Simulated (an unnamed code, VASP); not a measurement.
## Ca2C in VASP and in the unnamed code

```
C Ca
1.0
     0.00000    3.19115    3.19115
     3.19115    0.00000    3.19115
     3.19115    3.19115    0.00000
C Ca
1 2
Direct
  0.00000 0.00000 0.00000
  0.25000 0.25000 0.25000
  0.75000 0.75000 0.75000
```

Change from the starting cell: hydrostatic strain +2.0%.

Alike in both runs: task single point; functional PBE; k mesh 8 × 8 × 8; occupations fermi-dirac, width 0.02 eV; no spin polarisation.

```csv
,VASP,unnamed code
version,VASP 6.6.1,unnamed code
potentials or method,"VASP PAW PBE potentials, release 64 (C, Ca_sv)","plane waves, PAW"
plane-wave cutoff (eV),520,420
valence electrons in the cell,24,24
```

|  | VASP | unnamed code | unnamed code less VASP |
| --- | --- | --- | --- |
| pressure (GPa) | -2.1 | -2.3 | -0.16 |

Cost of the runs:

- unnamed code: 1.4 s of wall time on 2 threads of an Arm Neoverse V1, started by `dft run input.yaml --threads 2 --pin off --max-ram 2211MiB --backend cpu --events-out ev --progress --plain --runs-dir out`.

Each time is that of a single run on a shared host, so it is rough. A time includes anything else that the run computed. The unnamed code was a development build.
